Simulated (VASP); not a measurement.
# ZnH20Cl2O10 in VASP: further runs, part 2 of 2

VASP 6.6.1.

### 3 Single point, PBE+D3(BJ)

Contents of INCAR:

```
SYSTEM = ZnH20Cl2O10
  ALGO = Normal
  EDIFF = 1E-6
  ENCUT = 520
  GGA = PE
  GGA_COMPAT = .False.
  ISIF = 2
  ISMEAR = -1
  IVDW = 12
  LASPH = .True.
  LCHARG = .True.
  LELF = .True.
  LREAL = Auto
  LVHAR = .True.
  LWAVE = .False.
  NBANDS = 75
  NELM = 120
  PREC = Accurate
  SIGMA = 0.02
```

Contents of KPOINTS:

```
k-points
0
Gamma
  1 1 1
  0 0 0
```

Contents of POSCAR:

```
ZnH20Cl2O10
1.0
    7.1530900000      0.0000000000      0.0000000000
    0.0000000000      7.1530900000      0.0000000000
    0.0000000000      0.0000000000      7.1530900000
O H Zn Cl
10 20 1 2
Direct
    0.8711759533      0.0552208906      0.4770665545
    0.6466016784      0.3537911588      0.4908787671
    0.1438259549      0.8114954516      0.5727315048
    0.9853783470      0.5134144824      0.3554547755
    0.2625438796      1.0200486783      0.2647666952
    0.3516522230      0.5247522399      0.6871995180
    0.4117800839      0.1304750814     -0.0896815223
    1.0052578676      1.2248972123     -0.1660401309
    0.8089371167      0.8036946271      0.7693737951
    0.3030718193      0.3887830294      0.2343322956
    0.7513675908      0.0711999989      0.4225866024
    0.8582724389      0.0957488302      0.6003559301
    0.5503216093      0.3496810469      0.3840717788
    0.7570574395      0.4100745272      0.4157783559
    0.2275380290      0.6971392783      0.5806162092
    0.1924902385      0.9083207397      0.4872719342
    1.0633166925      0.5402700092      0.2362894917
    1.0530553928      0.4408304663      0.4515670850
    0.1878069478      0.9760257455      0.1551776924
    0.3641503183      0.9369377430      0.2889240874
    0.3169119919      0.5436951024      0.8176606194
    0.4871880544      0.5116949458      0.6671522377
    0.4487571106     -0.0075771450     -0.1060380898
    0.3985829900      0.1445668935      0.0496988015
    1.0336931312      1.3133904369     -0.0693826025
    1.1359706085      1.1862425889     -0.1787199658
    0.6903729717      0.8253216442      0.8395392760
    0.8854075651      0.7386597960      0.8584262186
    0.3336460187      0.4861535364      0.1346830531
    0.2702748043      0.4475548329      0.3508693446
    0.8887627585     -0.2307254627      0.4511896257
    1.1599602410      0.6695567929      1.0178817826
    0.6455392005      0.7838710264      0.2369325704
```

Potentials or basis: VASP PAW PBE potentials, release 64 (O, H, Zn, Cl).

Started as:

```console
> cat potpaw_PBE.64/O/POTCAR potpaw_PBE.64/H/POTCAR potpaw_PBE.64/Zn/POTCAR potpaw_PBE.64/Cl/POTCAR > POTCAR
> mpirun -np 1 vasp_gam > vasp.out
```

OUTCAR:

```text
SYSTEM = ZnH20Cl2O10
   EDIFF = 1E-6
   ENCUT = 520
   GGA = PE
   ISIF = 2
   ISMEAR = -1
   IVDW = 12
   LASPH = .True.
   LREAL = Auto
   NELM = 120
   PREC = Accurate
 IVDW          = 12

 ion  position               nearest neighbor table
   1  0.871  0.055  0.477-  12 0.93  11 0.95  31 2.06
   2  0.647  0.354  0.491-  13 1.03  14 1.04
   3  0.144  0.811  0.573-  16 0.99  15 1.02  31 2.04
   4  0.985  0.513  0.355-  18 0.99  17 1.04  31 2.07
   5  0.263  0.020  0.265-  20 0.95  19 1.00
   6  0.352  0.525  0.687-  21 0.98  22 0.98
   7  0.412  0.130  0.910-  24 1.01  23 1.03
   8  0.005  0.225  0.834-  25 0.96  26 0.98
   9  0.809  0.804  0.769-  28 0.96  27 1.00  31 2.36
  10  0.303  0.389  0.234-  30 0.96  29 1.02
  11  0.751  0.071  0.423-   1 0.95
  12  0.858  0.096  0.600-   1 0.93
  13  0.550  0.350  0.384-   2 1.03
  14  0.757  0.410  0.416-   2 1.04
  15  0.228  0.697  0.581-   3 1.02
  16  0.192  0.908  0.487-   3 0.99
[... 12 lines left out ...]
  29  0.334  0.486  0.135-  10 1.02
  30  0.270  0.448  0.351-  10 0.96
  31  0.889  0.769  0.451-   3 2.04   1 2.06   4 2.07  33 2.32   9 2.36
  32  0.160  0.670  0.018-
  33  0.646  0.784  0.237-  31 2.32

  LATTYP: Found a simple cubic cell.
 ALAT       =     7.1530900000

  Lattice vectors:

 A1 = (   7.1530900000,   0.0000000000,   0.0000000000)
 A2 = (   0.0000000000,   7.1530900000,   0.0000000000)
 A3 = (   0.0000000000,   0.0000000000,   7.1530900000)

Analysis of symmetry for initial positions (statically):
=====================================================================
 Subroutine PRICEL returns:
 Original cell was already a primitive cell.

 Routine SETGRP: Setting up the symmetry group for a
 simple cubic supercell.

 Subroutine GETGRP returns: Found  1 space group operations
 (whereof  1 operations were pure point group operations)
 out of a pool of 48 trial point group operations.

The static configuration has the point symmetry C_1 .

[... 172 lines left out ...]
  Fermi-wavevector in a.u.,A,eV,Ry     =   1.083136  2.046831 15.962140  1.173184
  Thomas-Fermi vector in A             =   2.219195
   LORBIT       =      0    0 simple, 1 ext, 2 COOP (PROOUT), +10 PAW based schemes
   GGA     = PE    functional components
   LHFCALC =     F    Hartree Fock is set to
   AEXX    =    0.0000 exact exchange contribution
   IVDW    =    12    specifies the selected vdW correction
   LEPSILON=     F    determine dielectric tensor
   LRPA    =     F    only Hartree local field effects (RPA)
 non-spin polarized calculation
  energy-cutoff  :      520.00
  volume of cell :      366.00
 maximum number of plane-waves:      4898
 NGX is ok and might be reduce to    54

 number of electron     106.0000020 magnetization

 Free energy of the ion-electron system (eV)
  ---------------------------------------------------
  ext. energy  EPLUGINS =         0.00000000
  ---------------------------------------------------
  free energy    TOTEN  =      -151.49124881 eV

  energy without entropy =     -151.49124881  energy(sigma->0) =     -151.49124881

 E-fermi :  -2.1571     XC(G=0):  -7.2131

 val. band max:       -2.6536898131   @ k =   0.0000   0.0000   0.0000
 cond. band min:       1.1769948948   @ k =   0.0000   0.0000   0.0000
 fundamental gap:      3.8306847079
 Fermi energy:        -2.1570857931

 k-point     1 :       0.0000    0.0000    0.0000
  band No.  band energies     occupation
      1     -22.8231      2.00000
      2     -22.7099      2.00000
      3     -22.0339      2.00000
      4     -21.9314      2.00000
      5     -21.4970      2.00000
      6     -21.3345      2.00000
[... 57 lines left out ...]
     64       6.2279      0.00000
     65       6.3544      0.00000
 [bands above 65 left out]

------------------------ aborting loop because EDIFF is reached ----------------------------------------

 Edisp (eV)   -1.60452

 E8    (eV) :    -0.3987

  FORCE on cell =-STRESS in cart. coord.  units (eV):
  Direction    XX          YY          ZZ          XY          YZ          ZX
  --------------------------------------------------------------------------------------
  -------------------------------------------------------------------------------------
  Total       2.01799     3.66734    -2.24496    -3.49709     0.58665    -0.85273
  in kB       8.83381    16.05388    -9.82741   -15.30865     2.56808    -3.73284
  external pressure =        5.02 kB  Pullay stress =        0.00 kB

 VOLUME and BASIS-vectors are now :
 -----------------------------------------------------------------------------
  energy-cutoff  :      520.00
  volume of cell :      366.00
      direct lattice vectors                 reciprocal lattice vectors
     7.153090000  0.000000000  0.000000000     0.139799723  0.000000000  0.000000000
     0.000000000  7.153090000  0.000000000     0.000000000  0.139799723  0.000000000
     0.000000000  0.000000000  7.153090000     0.000000000  0.000000000  0.139799723

 POSITION                                       TOTAL-FORCE (eV/Angst)
 -----------------------------------------------------------------------------------
      6.23160      0.39500      3.41250         1.364609     -1.182845     -1.933182
      4.62520      2.53070      3.51130         0.211202      0.926072     -2.683593
      1.02880      5.80470      4.09680        -0.056436     -0.431840     -0.089951
      7.04850      3.67250      2.54260        -0.466234      0.014189      0.553562
      1.87800      0.14341      1.89390        -1.553272      0.724928     -0.083266
      2.51540      3.75360      4.91560         0.072576      0.069077     -1.356131
[... 25 lines left out ...]
      1.14421      4.78940      0.12791        -0.626032      0.601645     -0.336621
      4.61760      5.60710      1.69480         0.094852     -0.092604      0.293816
 -----------------------------------------------------------------------------------
    total drift:                                0.008604      0.000745      0.006522

  FREE ENERGIE OF THE ION-ELECTRON SYSTEM (eV)
  ---------------------------------------------------
  free  energy   TOTEN  =      -153.0957658124 eV

  energy  without entropy=     -153.0957658124  energy(sigma->0) =     -153.09576581
```

stdout:

```text
POSCAR found type information on POSCAR O H ZnCl
 POSCAR found :  4 types and      33 ions
 scaLAPACK will be used
 LDA part: xc-table for (Slater+PW92), standard interpolation
 POSCAR, INCAR and KPOINTS ok, starting setup
 FFT: planning ... GRIDC
 FFT: planning ... GRID_SOFT
 FFT: planning ... GRID
 WAVECAR not read
 entering main loop
```

Wall time 52 s (1 thread of Intel Xeon 8481C, shared host); peak memory 0.38 GiB.

What came out:

```
Free energy                : -153.0958 eV
Pressure                   : 0.5 GPa
Largest force              : 2.847 eV/Å
Band gap on the k mesh     : 3.83 eV
Dispersion energy per atom : -0.049 eV
```

Forces on the atoms (eV/Å):
```
O    1.365 -1.183 -1.933
O    0.211  0.926 -2.684
O   -0.056 -0.432 -0.090
O   -0.466  0.014  0.554
O   -1.553  0.725 -0.083
O    0.073  0.069 -1.356
O    0.493 -1.897  0.497
O    0.544 -0.284 -0.366
O   -1.825  0.328 -0.356
O    1.697 -0.530 -1.153
H   -1.321  0.700 -0.709
H    0.030  0.929  2.661
H    0.677  0.065  1.356
H   -1.361 -0.829  1.137
H    0.185  0.679  0.336
H    0.253 -0.046 -0.224
H   -0.414 -0.237  0.432
H   -0.275  0.123 -0.572
H    0.809 -0.210  0.885
H    0.993 -1.023 -0.569
H    0.092  0.137  0.350
H   -0.263 -0.360  0.098
H   -0.779  2.221  0.403
H    0.029 -0.205 -0.912
H   -0.676  0.998  0.752
H    0.252 -0.712 -0.526
H    0.940 -0.201 -0.637
H    1.007 -0.435  0.679
H   -0.525 -0.563  1.634
H    0.673  0.492  0.070
Zn  -0.277  0.233  0.368
Cl  -0.626  0.602 -0.337
Cl   0.095 -0.093  0.294
```

Caveat: the k points lie up to 0.88 Å⁻¹ apart; the atoms stand as in a frame of molecular dynamics.

### 4 Single point, PBE+D3(BJ)

Contents of INCAR:

```
ALGO = Normal ; EDIFF = 1E-6
ENCUT = 520 ; GGA = PE
GGA_COMPAT = False ; ISIF = 2
ISMEAR = -1 ; IVDW = 12
LASPH = True ; LCHARG = False
LREAL = Auto ; LWAVE = False
NBANDS = 75 ; NELM = 120
PREC = Accurate ; SIGMA = 0.02
```

Contents of KPOINTS:

```
k-points
0
Gamma
  1 1 1
```

Contents of POSCAR:

```
ZnH20Cl2O10
1.0
    7.1530900000      0.0000000000      0.0000000000
    0.0000000000      7.1530900000      0.0000000000
    0.0000000000      0.0000000000      7.1530900000
O H Zn Cl
10 20 1 2
Direct
    0.9206091354      0.1618181793      0.5958683590
    0.5504194691      0.2239451761      0.4359374760
    0.1567993692      0.8102092942      0.5128413035
    0.8545258063      0.3637309191      0.2363733715
    0.2923631605      0.9961708856      0.1772660487
    0.5301065693      0.5387461922      0.6906805311
    0.4997141096      0.3211059836     -0.0184815234
    0.8856172647      1.0944640708     -0.0305881794
    0.8004233136      0.7735538068      0.7166832795
    0.2779498091      0.4523639434      0.3152623552
    0.8324793900      0.2518631808      0.5350414995
    0.8524288105      0.1615245999      0.7202202125
    0.5238155818      0.1003063012      0.4010155052
    0.6434002648      0.2702188844      0.3530082803
    0.1921966591      0.8737622482      0.6300493912
    0.2153195332      0.8855613448      0.4092636888
    0.7877993986      0.4614788853      0.1561702705
    0.9684625805      0.4264171148      0.3036589781
    0.1947969339      0.9283819999      0.0927431362
    0.3990023892      0.9287874191      0.1587985053
    0.4693496097      0.5260663573      0.8158152631
    0.4295066887      0.5090247711      0.6079330751
    0.6155801199      0.3033374388     -0.0848584318
    0.4322188033      0.2086231265      0.0121905358
    0.8495908761      1.1584084640      0.0875425865
    0.8770894816      0.9483593804     -0.0295956013
    0.6869338985      0.7000471125      0.7198846932
    0.9185540794      0.7123075482      0.7464746005
    0.3545880172      0.5186709520      0.2236096568
    0.3614801435      0.3394616872      0.3174012909
    0.8767260023     -0.1224785372      0.4904174280
    1.0786946620      0.7030667865      0.9682249210
    0.6728980063      0.8456904638      0.2583638679
```

Started as:

```console
> cat potpaw_PBE.64/O/POTCAR potpaw_PBE.64/H/POTCAR potpaw_PBE.64/Zn/POTCAR potpaw_PBE.64/Cl/POTCAR > POTCAR
> mpirun -np 1 vasp_gam > vasp.out
```

It took 69 s on 1 thread of Intel Xeon 8481C, shared host; peak memory 0.38 GiB.

Results (log left out):

- Free energy: -153.3052 eV
- Pressure: 0.9 GPa
- Largest force: 4.618 eV/Å
- Band gap on the k mesh: 3.40 eV
- Dispersion energy per atom: -0.048 eV

Forces on the atoms (eV/Å):
```
O   -1.678  0.553  0.215
O   -0.928  1.227  1.792
O   -0.127  1.013 -0.170
O    0.421  1.986  0.455
O   -4.351  1.546 -0.081
O    0.182  0.664  1.688
O   -0.121  1.476  0.563
O   -0.422 -1.430 -0.595
O   -0.028  1.575 -0.295
O    0.869 -0.544 -0.202
H    0.710 -0.655 -0.334
H    1.265 -0.609  0.195
H   -0.140 -1.839 -0.686
H    1.205  0.470 -1.191
H    0.033 -0.339 -0.149
H    0.080 -0.256 -0.075
H    1.340 -0.960  1.264
H   -1.488 -0.894 -1.735
H    0.888  0.542  0.734
H    3.253 -2.124 -0.480
H    0.300 -0.270 -0.600
H   -0.678 -0.157 -1.221
H    0.041 -0.944 -0.166
H   -0.036 -0.728  0.023
H    0.421 -0.686 -0.434
H    0.099  2.502  0.557
H   -1.086 -1.454 -0.312
H    0.378 -0.970  1.552
H   -0.668  0.533 -0.155
H   -0.841  0.260  0.741
Zn  -0.008  1.182 -1.265
Cl   0.630 -0.259  0.067
Cl   0.487 -0.409  0.300
```

Stress tensor (GPa, compression positive):
```
 0.77 -0.74 -0.60
-0.74  0.76 -1.39
-0.60 -1.39  1.25
```

Levels at points of the mesh, in eV from the valence-band top:
```tsv
k point	band 49	band 50	band 51	band 52	band 53	band 54	band 55	band 56	band 57	band 58
(0.00, 0.00, 0.00)	-0.77	-0.51	-0.27	-0.23	0.00	3.40	5.62	6.23	6.64	6.89
```

Caveat: the k points lie up to 0.88 Å⁻¹ apart.

### 5 Summary

```tsv
cell	gap on the mesh (eV)	pressure (GPa)	largest force (eV/Å)
as given, atomic positions A	3.89	0.1	2.42
as given, atomic positions B	3.83	0.5	2.85
as given, atomic positions C	3.40	0.9	4.62
```

Alike in all rows: task single point; level PBE+D3(BJ); potentials or basis VASP PAW PBE potentials, release 64 (O, H, Zn, Cl); no spin polarisation; k mesh 1 × 1 × 1; cutoff (eV) 520; smearing fermi-dirac 0.02 eV.

Caveats: all runs use coarse meshes; the atoms stand as in a frame of molecular dynamics (at least some runs).

Total energies depend on the potentials used, so only differences within one code and one set of settings carry meaning.
